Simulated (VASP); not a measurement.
# MoWSe3S (an interface model) in VASP: single point with PBEsol

Aim: the single point of MoWSe3S (an interface model) with PBEsol.

Program: VASP 6.6.1. These are calculated values, not measurements. Logs are shortened: lines on timing, memory, paths and dates and some standing lists are left out, and cuts for length are marked.

### 1 The cell of the first run

The cell holds layers of an interface, 6 atoms: a = 3.237 Å, b = 3.237 Å, c = 25.160 Å, α = 90.00°, β = 90.00°, γ = 120.00°.

### 2 Single point, PBEsol

INCAR reads:

```
  PREC = Accurate
  ENCUT = 400
  EDIFF = 1E-6
  ISMEAR = 0
  SIGMA = 0.04
  LREAL = F
  LASPH = T
  NELM = 120
  ALGO = Normal
  ISIF = 2
  LWAVE = F
  LCHARG = F
  LDIPOL = T
  IDIPOL = 3
  DIPOL = 0.5 0.5 0.501
  GGA = PS
  NBANDS = 35
  GGA_COMPAT = F
  NELMDL = -8
```

KPOINTS reads:

```
Automatic mesh
0
Gamma
  12 12 1
```

POSCAR reads:

```
MoWSe3S
1.0
    3.2365696308      0.0000000000      0.0000000000
   -1.6182848154      2.8029515214      0.0000000000
    0.0000000000      0.0000000000     25.1600000000
Se W S Mo
3 1 1 1
Direct
    0.6666666667      0.3333333333      0.3061589225
    0.6666666667      0.3333333333      0.4402168074
    0.3333333333      0.6666666667      0.6937901240
    0.3333333333      0.6666666667      0.3731475647
    0.3333333333      0.6666666667      0.5666139869
    0.6666666667      0.3333333333      0.6268293513
```

Potentials or basis: VASP PAW PBE potentials, release 64 (Se, W_sv, S, Mo_sv).

On the command line:

```
> cat potpaw_PBE.64/Se/POTCAR potpaw_PBE.64/W_sv/POTCAR potpaw_PBE.64/S/POTCAR potpaw_PBE.64/Mo_sv/POTCAR > POTCAR
> mpirun -np 1 vasp_std > vasp.out
```

OUTCAR:

```text
PREC = Accurate
   ENCUT = 400
   EDIFF = 1E-6
   ISMEAR = 0
   LREAL = F
   LASPH = T
   NELM = 120
   ISIF = 2
   GGA = PS
   NELMDL = -8

 ion  position               nearest neighbor table
   1  0.667  0.333  0.306-   4 2.52   4 2.52   4 2.52
   2  0.667  0.333  0.440-   4 2.52   4 2.52   4 2.52
   3  0.333  0.667  0.694-   6 2.52   6 2.52   6 2.52
   4  0.333  0.667  0.373-   1 2.52   1 2.52   1 2.52   2 2.52   2 2.52   2 2.52
   5  0.333  0.667  0.567-   6 2.41   6 2.41   6 2.41
   6  0.667  0.333  0.627-   5 2.41   5 2.41   5 2.41   3 2.52   3 2.52   3 2.52

  LATTYP: Found a hexagonal cell.
 ALAT       =     3.2365696308
 C/A-ratio  =     7.7736625100

  Lattice vectors:

 A1 = (   3.2365696308,   0.0000000000,   0.0000000000)
 A2 = (  -1.6182848154,   2.8029515214,   0.0000000000)
 A3 = (   0.0000000000,   0.0000000000,  25.1600000000)

Analysis of symmetry for initial positions (statically):
=====================================================================
 Subroutine PRICEL returns:
 Original cell was already a primitive cell.

 Routine SETGRP: Setting up the symmetry group for a
 hexagonal supercell.

 Subroutine GETGRP returns: Found  6 space group operations
 (whereof  6 operations were pure point group operations)
 out of a pool of 24 trial point group operations.

The static configuration has the point symmetry C_3v.

Analysis of symmetry for dynamics (positions and initial velocities):
=====================================================================
 Subroutine PRICEL returns:
 Original cell was already a primitive cell.

 Routine SETGRP: Setting up the symmetry group for a
 hexagonal supercell.

 Subroutine GETGRP returns: Found  6 space group operations
 (whereof  6 operations were pure point group operations)
 out of a pool of 24 trial point group operations.

The dynamic configuration has the point symmetry C_3v.

 Subroutine INISYM returns: Found  6 space group operations
 (whereof  6 operations are pure point group operations),
 and found     1 'primitive' translations

----------------------------------------------------------------------------------------

                                     Primitive cell

  volume of cell :     228.2502

  direct lattice vectors                    reciprocal lattice vectors
     3.236569631  0.000000000  0.000000000     0.308969098  0.178383392  0.000000000
    -1.618284815  2.802951521  0.000000000     0.000000000  0.356766784  0.000000000
     0.000000000  0.000000000 25.160000000     0.000000000  0.000000000  0.039745628

  length of vectors
     3.236569631  3.236569631 25.160000000     0.356766784  0.356766784  0.039745628

  position of ions in fractional coordinates (direct lattice)
     0.666666667  0.333333333  0.306158923
     0.666666667  0.333333333  0.440216807
     0.333333333  0.666666667  0.693790124
     0.333333333  0.666666667  0.373147565
     0.333333333  0.666666667  0.566613987
     0.666666667  0.333333333  0.626829351

  ion indices of the primitive-cell ions
   primitive index   ion index
                 1           1
                 2           2
                 3           3
                 4           4
                 5           5
                 6           6

----------------------------------------------------------------------------------------

 KPOINTS: Automatic mesh

Automatic generation of k-mesh.
 Grid dimensions read from file:
 generate k-points for:   12   12    1

 Generating k-lattice:

  Cartesian coordinates                     Fractional coordinates (reciprocal lattice)
     0.025747425  0.014865283  0.000000000     0.083333333  0.000000000  0.000000000
     0.000000000  0.029730565  0.000000000     0.000000000  0.083333333  0.000000000
     0.000000000  0.000000000  0.039745628     0.000000000  0.000000000  1.000000000

  Length of vectors
     0.029730565  0.029730565  0.039745628

  Shift w.r.t. Gamma in fractional coordinates (k-lattice)
     0.000000000  0.000000000  0.000000000

 Subroutine IBZKPT returns following result:
 ===========================================

 Found     19 irreducible k-points:

 Following reciprocal coordinates:
            Coordinates               Weight
  0.000000  0.000000  0.000000      1.000000
  0.083333  0.000000  0.000000      6.000000
  0.166667  0.000000  0.000000      6.000000
  0.250000  0.000000  0.000000      6.000000
  0.333333  0.000000  0.000000      6.000000
  0.416667  0.000000  0.000000      6.000000
[... 11 lines left out ...]
  0.333333  0.250000  0.000000     12.000000
  0.333333  0.333333  0.000000      2.000000
   k-points           NKPTS =     19   k-points in BZ     NKDIM =     19   number of bands    NBANDS=     35
   number of dos      NEDOS =    301   number of ions     NIONS =      6
   total plane-waves  NPLWV =  96768
   dimension x,y,z NGX =    24 NGY =   24 NGZ =  168
   dimension x,y,z NGXF=    48 NGYF=   48 NGZF=  336
   ions per type =               3   1   1   1
   NGX,Y,Z   is equivalent  to a cutoff of  12.33, 12.33, 11.10 a.u.
   NGXF,Y,Z  is equivalent  to a cutoff of  24.66, 24.66, 22.20 a.u.
 SYSTEM =  unknown system
   PREC   = accura    normal or accurate (medium, high low for compatibility)
   ISTART =      0    job   : 0-new  1-cont  2-samecut
   ICHARG =      2    charge: 1-file 2-atom 10-const
   ISPIN  =      1    spin polarized calculation?
   LNONCOLLINEAR =      F non collinear calculations
   LSORBIT =      F    spin-orbit coupling
   LASPH  =      T    aspherical Exc in radial PAW
   ENCUT  =  400.0 eV  29.40 Ry    5.42 a.u.   5.28  5.28 41.03*2*pi/ulx,y,z
   NELM   =    120;   NELMIN=  2; NELMDL= -8     # of ELM steps
   EDIFF  = 0.1E-05   stopping-criterion for ELM
   LREAL  =      F    real-space projection
   EDIFFG = 0.1E-04   stopping-criterion for IOM
   NSW    =      0    number of steps for IOM
   IBRION =     -1    ionic relax: 0-MD 1-quasi-New 2-CG
   NFREE  =      0    steps in history (QN), initial steepest desc. (CG)
   ISIF   =      2    stress and relaxation
   ISYM   =      2    0-nonsym 1-usesym 2-fastsym
   POTIM  = 0.5000    time-step for ionic-motion
   TEBEG  =    0.0;   TEEND  =   0.0 temperature during run
   PSTRESS=    0.0 pullay stress
   NELECT =      52.0000    total number of electrons
   NUPDOWN=      -1.0000    fix difference up-down
   EMIN   =  10.00;   EMAX   =-10.00  energy-range for DOS
   EFERMI =   0.00;   METHOD = LEGACY
   ISMEAR =     0;   SIGMA  =   0.04  broadening in eV -4-tet -1-fermi 0-gaus
   EFERMI_NEDOS =   21; number of points for ismear=-14 and -15
   IALGO  =     38    algorithm
   IMIX   =      4    mixing-type and parameters
     AMIX     =   0.40;   BMIX     =  1.00
     AMIX_MAG =   1.60;   BMIX_MAG =  1.00
  volume/ion in A,a.u.               =      38.04       256.72
  Fermi-wavevector in a.u.,A,eV,Ry     =   0.999859  1.889460 13.601997  0.999719
  Thomas-Fermi vector in A             =   2.132177
   LORBIT       =      0    0 simple, 1 ext, 2 COOP (PROOUT), +10 PAW based schemes
   GGA     = PS    functional components
   LHFCALC =     F    Hartree Fock is set to
   AEXX    =    0.0000 exact exchange contribution
   IVDW    =     0    specifies the selected vdW correction
   LEPSILON=     F    determine dielectric tensor
   LRPA    =     F    only Hartree local field effects (RPA)
 non-spin polarized calculation
 Gauss-broadening in eV      SIGMA  =   0.04
  energy-cutoff  :      400.00
  volume of cell :      228.25
 maximum number of plane-waves:      4176
 NGX is ok and might be reduce to    24
   NGX = 11   NGY = 11   NGZ = 83

 number of electron      52.0000005 magnetization

 dipolmoment           0.000000      0.000000     -0.028907 electrons x Angstroem

 Free energy of the ion-electron system (eV)
  ---------------------------------------------------
  ext. energy  EPLUGINS =         0.00000000
  ---------------------------------------------------
  free energy    TOTEN  =       -45.73073563 eV

  energy without entropy =      -45.73073563  energy(sigma->0) =      -45.73073563

 E-fermi :   1.4138     XC(G=0):  -5.9918

 val. band max:        0.9932981416   @ k =   0.3333   0.3333   0.0000
 cond. band min:       1.7419318199   @ k =   0.3333   0.3333   0.0000
 fundamental gap:      0.7486336783
 Fermi energy:         1.4138270915

 k-point     1 :       0.0000    0.0000    0.0000
  band No.  band energies     occupation
      1     -72.9060      2.00000
      2     -60.5195      2.00000
      3     -37.1960      2.00000
      4     -37.0089      2.00000
      5     -37.0089      2.00000
      6     -34.7157      2.00000
[... 27 lines left out ...]
     34       4.3240      0.00000
     35       5.0904      0.00000

 k-point     2 :       0.0833    0.0000    0.0000
  band No.  band energies     occupation
      1     -72.9051      2.00000
      2     -60.5174      2.00000
      3     -37.1923      2.00000
      4     -37.0280      2.00000
      5     -37.0134      2.00000
      6     -34.7113      2.00000
[... 27 lines left out ...]
     34       4.3456      0.00000
     35       5.2732      0.00000

 k-point     3 :       0.1667    0.0000    0.0000
  band No.  band energies     occupation
      1     -72.9027      2.00000
      2     -60.5118      2.00000
      3     -37.1824      2.00000
      4     -37.0797      2.00000
      5     -37.0255      2.00000
      6     -34.6992      2.00000
[... 27 lines left out ...]
     34       4.7583      0.00000
     35       5.6846      0.00000
[... 533 lines left out ...]
 k-point    18 :       0.3333    0.2500    0.0000
  band No.  band energies     occupation
      1     -72.8915      2.00000
      2     -60.4859      2.00000
      3     -37.2388      2.00000
      4     -37.1554      2.00000
      5     -37.1363      2.00000
      6     -34.7787      2.00000
[... 27 lines left out ...]
     34       5.9714      0.00000
     35       6.6854      0.00000

 k-point    19 :       0.3333    0.3333    0.0000
  band No.  band energies     occupation
      1     -72.8911      2.00000
      2     -60.4849      2.00000
      3     -37.2167      2.00000
      4     -37.1892      2.00000
      5     -37.1345      2.00000
      6     -34.7554      2.00000
[... 27 lines left out ...]
     34       6.1788      0.00000
     35       6.8624      0.00000

------------------------ aborting loop because EDIFF is reached ----------------------------------------

 vacuum level on the upper side and lower side of the slab       (xc-potential included)        -0.416         0.137

  FORCE on cell =-STRESS in cart. coord.  units (eV):
  Direction    XX          YY          ZZ          XY          YZ          ZX
  --------------------------------------------------------------------------------------
  -------------------------------------------------------------------------------------
  Total        0.1451252      0.1451252      0.1825621      0.0000000     -0.0000000      0.0000000
  in kB        1.0186902      1.0186902      1.2814750      0.0000000     -0.0000000      0.0000000
  external PRESSURE =       1.1062851 kB  Pullay stress =       0.0000000 kB

 VOLUME and BASIS-vectors are now :
 -----------------------------------------------------------------------------
  energy-cutoff  :      400.00
  volume of cell :      228.25
      direct lattice vectors                 reciprocal lattice vectors
     3.236569631  0.000000000  0.000000000     0.308969098  0.178383392  0.000000000
    -1.618284815  2.802951521  0.000000000     0.000000000  0.356766784  0.000000000
     0.000000000  0.000000000 25.160000000     0.000000000  0.000000000  0.039745628

 POSITION                                       TOTAL-FORCE (eV/Angst)
 -----------------------------------------------------------------------------------
      1.61828      0.93432      7.70296        -0.000000     -0.000000     -0.065849
      1.61828      0.93432     11.07585        -0.000000     -0.000000      0.062851
     -0.00000      1.86863     17.45576        -0.000000     -0.000000      0.050136
     -0.00000      1.86863      9.38839        -0.000000     -0.000000      0.000476
     -0.00000      1.86863     14.25601        -0.000000      0.000000     -0.006305
      1.61828      0.93432     15.77103         0.000000     -0.000000     -0.041308
 -----------------------------------------------------------------------------------
    total drift:                                0.000000      0.000000      0.000487

  FREE ENERGIE OF THE ION-ELECTRON SYSTEM (eV)
  ---------------------------------------------------
  free  energy   TOTEN  =       -45.7307356280 eV

  energy  without entropy=      -45.7307356280  energy(sigma->0) =      -45.73073563

 vacuum level on the upper side and lower side of the slab         5.439         6.004
```

Run time: 3.1 min. Hardware: 1 thread of Intel Xeon 8481C, shared host; peak memory 0.37 GiB.

What came out:

```
Free energy            : -45.7307 eV
Largest force          : 0.066 eV/Å
Band gap on the k mesh : 0.75 eV
```

Forces in eV/Å, atoms in the order of the input:
```
Se   0.000  0.000 -0.066
Se   0.000  0.000  0.063
Se   0.000  0.000  0.050
W    0.000  0.000  0.000
S    0.000  0.000 -0.006
Mo   0.000  0.000 -0.041
```

Levels at points of the mesh, in eV from the valence-band top:
```tsv
k point	band 24	band 25	band 26	band 27	band 28	band 29
(0.00, 0.00, 0.00)	-1.07	-0.89	-0.11	2.03	2.03	2.42
(0.50, 0.00, 0.00)	-1.48	-1.06	-0.74	1.30	1.73	2.68
```

Caveat: the PAW data sets were made with another functional, which shifts forces and pressure a little; spin-orbit coupling is left out, which moves the levels of the heavy elements.
